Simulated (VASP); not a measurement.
# Li7NbO6 (R3) in VASP: notebook, part 2 of 2

VASP 6.6.1. The steps go on from the part before.

### 3 Single point, PBEsol (8.31 Å³/atom)

This run uses another cell than the first one, of 8.31 Å³/atom.

File INCAR:

```
ALGO = Normal ; EDIFF = 1E-6
ENCUT = 520 ; GGA = PS
ISIF = 2 ; ISMEAR = 0
LASPH = True ; LCHARG = True
LELF = True ; LREAL = False
LVHAR = True ; LWAVE = False
NBANDS = 48 ; NELM = 100
PREC = Accurate ; SIGMA = 0.02
```

File KPOINTS:

```
k-points
0
Gamma
  6 6 6
```

File POSCAR:

```
Li7NbO6
1.0
    2.6706762872      1.5419156733      4.7108531666
   -2.6706762872      1.5419156733      4.7108531666
    0.0000000000     -3.0838313466      4.7108531666
Li Nb O
7 1 6
Direct
    0.4909585645      0.7274513835      0.1272701286
    0.2319842820      0.9296699636      0.4895626386
    0.9296699636      0.4895626386      0.2319842820
    0.6578636924      0.6578636924      0.6578636924
    0.1272701286      0.4909585645      0.7274513835
    0.7274513835      0.1272701286      0.4909585645
    0.4895626386      0.2319842820      0.9296699636
   -0.0004130944     -0.0004130944     -0.0004130944
    0.6319841528      0.8838463235      0.2365358291
    0.0688716376      0.7909750964      0.3843574016
    0.7909750964      0.3843574016      0.0688716376
    0.2365358291      0.6319841528      0.8838463235
    0.8838463235      0.2365358291      0.6319841528
    0.3843574016      0.0688716376      0.7909750964
```

Potentials or basis: VASP PAW PBE potentials, release 64 (Li_sv, Nb_sv, O).

On the command line:

```console
$ cat potpaw_PBE.64/Li_sv/POTCAR potpaw_PBE.64/Nb_sv/POTCAR potpaw_PBE.64/O/POTCAR > POTCAR
$ mpirun -np 1 vasp_std > vasp.out
```

OUTCAR:

```text
EDIFF = 1E-6
   ENCUT = 520
   GGA = PS
   ISIF = 2
   ISMEAR = 0
   LASPH = True
   LREAL = False
   NELM = 100
   PREC = Accurate

 ion  position               nearest neighbor table
   1  0.491  0.727  0.127-  11 1.79  14 1.90   9 1.92  10 1.93   2 2.25   3 2.31   7 2.41   4 2.45
                             8 2.61
   2  0.232  0.930  0.490-   9 1.85  13 1.88  12 1.91  10 1.92   1 2.25   5 2.31   6 2.41   4 2.42
                             8 2.58   7 2.59   3 2.59
   3  0.930  0.490  0.232-  13 1.85  12 1.88   9 1.91  11 1.92   6 2.25   1 2.31   5 2.41   4 2.42
                             8 2.58   7 2.59   2 2.59
   4  0.658  0.658  0.658-   9 2.03  12 2.03  13 2.03  10 2.24  11 2.24  14 2.24   7 2.42   3 2.42
                             2 2.42   1 2.45   6 2.45   5 2.45
   5  0.127  0.491  0.727-  10 1.79  11 1.90  12 1.92  14 1.93   7 2.25   2 2.31   3 2.41   4 2.45
                             8 2.61
   6  0.727  0.127  0.491-  14 1.79  10 1.90  13 1.92  11 1.93   3 2.25   7 2.31   2 2.41   4 2.45
                             8 2.61
   7  0.490  0.232  0.930-  12 1.85   9 1.88  13 1.91  14 1.92   5 2.25   6 2.31   1 2.41   4 2.42
                             8 2.58   2 2.59   3 2.59
   8  1.000  1.000  1.000-  10 1.96  14 1.96  11 1.96   9 1.99  13 1.99  12 1.99   2 2.58   3 2.58
                             7 2.58   5 2.61   6 2.61   1 2.61
   9  0.632  0.884  0.237-   2 1.85   7 1.88   3 1.91   1 1.92   8 1.99   4 2.03
  10  0.069  0.791  0.384-   5 1.79   6 1.90   2 1.92   1 1.93   8 1.96   4 2.24
  11  0.791  0.384  0.069-   1 1.79   5 1.90   3 1.92   6 1.93   8 1.96   4 2.24
  12  0.237  0.632  0.884-   7 1.85   3 1.88   2 1.91   5 1.92   8 1.99   4 2.03
  13  0.884  0.237  0.632-   3 1.85   2 1.88   7 1.91   6 1.92   8 1.99   4 2.03
  14  0.384  0.069  0.791-   6 1.79   1 1.90   7 1.92   5 1.93   8 1.96   4 2.24

  LATTYP: Found a trigonal (rhomboedric) cell.
 ALAT       =     5.6304665288
 COS(alpha) =     0.5500298194

  Lattice vectors:

 A1 = (   2.6706762872,   1.5419156733,   4.7108531666)
 A2 = (  -2.6706762872,   1.5419156733,   4.7108531666)
 A3 = (   0.0000000000,  -3.0838313466,   4.7108531666)

Analysis of symmetry for initial positions (statically):
=====================================================================
 Subroutine PRICEL returns:
 Original cell was already a primitive cell.

 Routine SETGRP: Setting up the symmetry group for a
 trigonal (rhombohedral) supercell.

 Subroutine GETGRP returns: Found  3 space group operations
 (whereof  3 operations were pure point group operations)
 out of a pool of 12 trial point group operations.

The static configuration has the point symmetry C_3 .

Analysis of symmetry for dynamics (positions and initial velocities):
=====================================================================
 Subroutine PRICEL returns:
 Original cell was already a primitive cell.

 Routine SETGRP: Setting up the symmetry group for a
 trigonal (rhombohedral) supercell.

 Subroutine GETGRP returns: Found  3 space group operations
 (whereof  3 operations were pure point group operations)
 out of a pool of 12 trial point group operations.

The dynamic configuration has the point symmetry C_3 .

 Subroutine INISYM returns: Found  3 space group operations
 (whereof  3 operations are pure point group operations),
 and found     1 'primitive' translations

----------------------------------------------------------------------------------------
[... 109 lines left out ...]
   ISTART =      0    job   : 0-new  1-cont  2-samecut
   ICHARG =      2    charge: 1-file 2-atom 10-const
   ISPIN  =      1    spin polarized calculation?
   LNONCOLLINEAR =      F non collinear calculations
   LSORBIT =      F    spin-orbit coupling
   LASPH  =      T    aspherical Exc in radial PAW
   ENCUT  =  520.0 eV  38.22 Ry    6.18 a.u.  10.47 10.47 10.47*2*pi/ulx,y,z
   NELM   =    100;   NELMIN=  2; NELMDL= -5     # of ELM steps
   EDIFF  = 0.1E-05   stopping-criterion for ELM
   LREAL  =      F    real-space projection
   EDIFFG = 0.1E-04   stopping-criterion for IOM
   NSW    =      0    number of steps for IOM
   IBRION =     -1    ionic relax: 0-MD 1-quasi-New 2-CG
   NFREE  =      0    steps in history (QN), initial steepest desc. (CG)
   ISIF   =      2    stress and relaxation
   ISYM   =      2    0-nonsym 1-usesym 2-fastsym
   POTIM  = 0.5000    time-step for ionic-motion
   TEBEG  =    0.0;   TEEND  =   0.0 temperature during run
   PSTRESS=    0.0 pullay stress
   NELECT =      70.0000    total number of electrons
   NUPDOWN=      -1.0000    fix difference up-down
   EMIN   =  10.00;   EMAX   =-10.00  energy-range for DOS
   EFERMI =   0.00;   METHOD = LEGACY
   ISMEAR =     0;   SIGMA  =   0.02  broadening in eV -4-tet -1-fermi 0-gaus
   EFERMI_NEDOS =   21; number of points for ismear=-14 and -15
   IALGO  =     38    algorithm
   IMIX   =      4    mixing-type and parameters
     AMIX     =   0.40;   BMIX     =  1.00
     AMIX_MAG =   1.60;   BMIX_MAG =  1.00
  volume/ion in A,a.u.               =       8.31        56.10
  Fermi-wavevector in a.u.,A,eV,Ry     =   1.381858  2.611332 25.980737  1.909530
  Thomas-Fermi vector in A             =   2.506603
   LORBIT       =      0    0 simple, 1 ext, 2 COOP (PROOUT), +10 PAW based schemes
   GGA     = PS    functional components
   LHFCALC =     F    Hartree Fock is set to
   AEXX    =    0.0000 exact exchange contribution
   IVDW    =     0    specifies the selected vdW correction
   LEPSILON=     F    determine dielectric tensor
   LRPA    =     F    only Hartree local field effects (RPA)
 non-spin polarized calculation
 Gauss-broadening in eV      SIGMA  =   0.02
  energy-cutoff  :      520.00
  volume of cell :      116.39
 maximum number of plane-waves:      3191
 NGX is ok and might be reduce to    42
   NGX = 21   NGY = 21   NGZ = 21

 number of electron      69.9999992 magnetization

 Free energy of the ion-electron system (eV)
  ---------------------------------------------------
  ext. energy  EPLUGINS =         0.00000000
  ---------------------------------------------------
  free energy    TOTEN  =       -86.25305533 eV

  energy without entropy =      -86.25305533  energy(sigma->0) =      -86.25305533

 E-fermi :   3.0649     XC(G=0): -10.7440

 val. band max:        2.8923488189   @ k =   0.0000   0.0000   0.0000
 cond. band min:       6.8113628439   @ k =   0.5000   0.0000   0.0000
 fundamental gap:      3.9190140250
 Fermi energy:         3.0648923494

 k-point     1 :       0.0000    0.0000    0.0000
  band No.  band energies     occupation
      1     -51.1126      2.00000
      2     -39.2980      2.00000
      3     -39.0330      2.00000
      4     -38.9554      2.00000
      5     -38.9554      2.00000
      6     -38.8023      2.00000
[... 1189 lines left out ...]
     46      13.9021      0.00000
     47      14.6545      0.00000

 [... further k-points ...]

 [bands above 47 left out]

------------------------ aborting loop because EDIFF is reached ----------------------------------------

  FORCE on cell =-STRESS in cart. coord.  units (eV):
  Direction    XX          YY          ZZ          XY          YZ          ZX
  --------------------------------------------------------------------------------------
  -------------------------------------------------------------------------------------
  Total        8.5067792      8.5067792      8.3835693      0.0000000      0.0000000      0.0000000
  in kB      117.0962671    117.0962671    115.4002763      0.0000003      0.0000000      0.0000000
  external PRESSURE =     116.5309368 kB  Pullay stress =       0.0000000 kB

 VOLUME and BASIS-vectors are now :
 -----------------------------------------------------------------------------
  energy-cutoff  :      520.00
  volume of cell :      116.39
      direct lattice vectors                 reciprocal lattice vectors
     2.670676287  1.541915673  4.710853167     0.187218497  0.108090650  0.070758591
    -2.670676287  1.541915673  4.710853167    -0.187218497  0.108090650  0.070758591
     0.000000000 -3.083831347  4.710853167     0.000000000 -0.216181299  0.070758591

 POSITION                                       TOTAL-FORCE (eV/Angst)
 -----------------------------------------------------------------------------------
     -0.63160      1.48621      6.33930        -0.006486     -0.009040     -0.001134
     -1.86329      0.28144      7.77864        -0.005959      0.013181      0.000972
      1.17538      1.47294      7.77864         0.014395     -0.001430      0.000972
      0.00000      0.00000      9.29730         0.000000      0.000000      0.021308
     -0.97129     -1.29008      6.33930         0.011072     -0.001097     -0.001134
      1.60289     -0.19612      6.33930        -0.004586      0.010137     -0.001134
      0.68791     -1.75438      7.77864        -0.008436     -0.011751      0.000972
      0.00000      0.00000     14.12672         0.000000      0.000000     -0.001511
     -0.67264      1.60785      8.25514         0.019263      0.021916      0.043275
     -1.92850      0.14052      5.86126        -0.016524      0.035579     -0.049711
      1.08594      1.59988      5.86126         0.039074     -0.003479     -0.049711
     -1.05611     -1.38645      8.25514        -0.028611      0.005724      0.043275
      1.72876     -0.22140      8.25514         0.009348     -0.027640      0.043275
      0.84256     -1.74039      5.86126        -0.022550     -0.032100     -0.049711
 -----------------------------------------------------------------------------------
    total drift:                                0.000000     -0.000002      0.001796

  FREE ENERGIE OF THE ION-ELECTRON SYSTEM (eV)
  ---------------------------------------------------
  free  energy   TOTEN  =       -86.2530553328 eV

  energy  without entropy=      -86.2530553328  energy(sigma->0) =      -86.25305533
```

Wall time 8.4 min (1 thread of Intel Xeon 8259CL, shared host); peak memory 0.36 GiB.

Results:

```
Free energy            : -86.2531 eV
Largest force          : 0.063 eV/Å
Band gap on the k mesh : 3.92 eV (least direct gap 4.19 eV)
```

Forces in eV/Å, atoms in the order of the input:
```
Li  -0.006 -0.009 -0.001
Li  -0.006  0.013  0.001
Li   0.014 -0.001  0.001
Li   0.000  0.000  0.021
Li   0.011 -0.001 -0.001
Li  -0.005  0.010 -0.001
Li  -0.008 -0.012  0.001
Nb   0.000  0.000 -0.002
O    0.019  0.022  0.043
O   -0.017  0.036 -0.050
O    0.039 -0.003 -0.050
O   -0.029  0.006  0.043
O    0.009 -0.028  0.043
O   -0.023 -0.032 -0.050
```

Caveat: the cutoff is under 1.25 times the usual one of these potentials, so pressure, stress and relaxed cells hold a basis-set (Pulay) error; the PAW data sets were made with another functional, which shifts forces and pressure a little. A k mesh can miss the band edges.

### 4 Single point, PBEsol (8.59 Å³/atom)

This run uses another cell than the first one, of 8.59 Å³/atom.

File INCAR:

```
SYSTEM = Li7NbO6
  ALGO = Normal
  EDIFF = 1E-6
  ENCUT = 520
  GGA = PS
  ISIF = 2
  ISMEAR = 0
  LASPH = .TRUE.
  LCHARG = .FALSE.
  LREAL = .FALSE.
  LWAVE = .FALSE.
  NBANDS = 48
  NELM = 60
  PREC = Accurate
  SIGMA = 0.02
```

File KPOINTS:

```
k-points
0
G
  6 6 6
  0 0 0
```

File POSCAR:

```
Li7NbO6
1.0
    2.7012812673      1.5595854669      4.7565154974
   -2.7012812673      1.5595854669      4.7565154974
    0.0000000000     -3.1191709337      4.7565154974
Li Nb O
7 1 6
Direct
    0.4929217933      0.7269136192      0.1251931987
    0.2325817018      0.9301072900      0.4894521623
    0.9301072900      0.4894521623      0.2325817018
    0.6565432763      0.6565432763      0.6565432763
    0.1251931987      0.4929217933      0.7269136192
    0.7269136192      0.1251931987      0.4929217933
    0.4894521623      0.2325817018      0.9301072900
   -0.0000803167     -0.0000803167     -0.0000803167
    0.6347236014      0.8837884425      0.2348315969
    0.0696573684      0.7928298637      0.3814544022
    0.7928298637      0.3814544022      0.0696573684
    0.2348315969      0.6347236014      0.8837884425
    0.8837884425      0.2348315969      0.6347236014
    0.3814544022      0.0696573684      0.7928298637
```

On the command line:

```console
$ cat potpaw_PBE.64/Li_sv/POTCAR potpaw_PBE.64/Nb_sv/POTCAR potpaw_PBE.64/O/POTCAR > POTCAR
$ mpirun -np 1 vasp_std > vasp.out
```

Wall time 8.6 min (1 thread of Intel Xeon 8259CL, shared host); peak memory 0.36 GiB.

It converged, with:

* Free energy: -86.4884 eV
* Largest force: 0.048 eV/Å
* Band gap on the k mesh: 3.88 eV (least direct gap 4.14 eV)

Forces in eV/Å, atoms in the order of the input:
```
Li  -0.004 -0.011 -0.003
Li  -0.001  0.014  0.002
Li   0.013 -0.007  0.002
Li   0.000  0.000  0.010
Li   0.011  0.002 -0.003
Li  -0.008  0.009 -0.003
Li  -0.012 -0.008  0.002
Nb   0.000  0.000 -0.002
O    0.016  0.020  0.037
O   -0.014  0.024 -0.039
O    0.028  0.000 -0.039
O   -0.025  0.004  0.037
O    0.009 -0.024  0.037
O   -0.014 -0.025 -0.039
```

Levels at points of the mesh, in eV from the valence-band top:
```csv
k point,band 33,band 34,band 35,band 36,band 37,band 38
"(0.00, 0.00, 0.00)",-0.28,-0.28,0.00,4.14,4.29,4.29
"(0.50, 0.00, 0.00)",-0.46,-0.40,-0.31,3.88,4.20,4.44
"(0.50, 0.50, 0.00)",-0.50,-0.35,-0.31,3.95,4.09,4.56
"(0.50, 0.50, 0.50)",-0.49,-0.30,-0.30,4.40,4.42,4.42
```

Caveat: the cutoff is under 1.25 times the usual one of these potentials, so pressure, stress and relaxed cells hold a basis-set (Pulay) error; the PAW data sets were made with another functional, which shifts forces and pressure a little. A k mesh can miss the band edges.

### 5 Summary

```tsv
cell	gap on the mesh (eV)	largest force (eV/Å)
a = 5.572 Å, angles 56.6°, 14 atoms, atomic positions A	3.96	0.07
a = 5.630 Å, angles 56.6°, 14 atoms, atomic positions B	3.92	0.06
a = 5.688 Å, angles 56.7°, 14 atoms, atomic positions C	3.88	0.05
```

Alike in all rows: task single point; level PBEsol; potentials or basis VASP PAW PBE potentials, release 64 (Li_sv, Nb_sv, O); no spin polarisation; k mesh 6 × 6 × 6; cutoff (eV) 520; smearing gaussian 0.02 eV.

Caveats: the cutoff is under 1.25 times the usual one of these potentials, so pressure, stress and relaxed cells hold a basis-set (Pulay) error; the PAW data sets were made with another functional, which shifts forces and pressure a little.

Absolute energies hang on the potentials; compare differences alone.
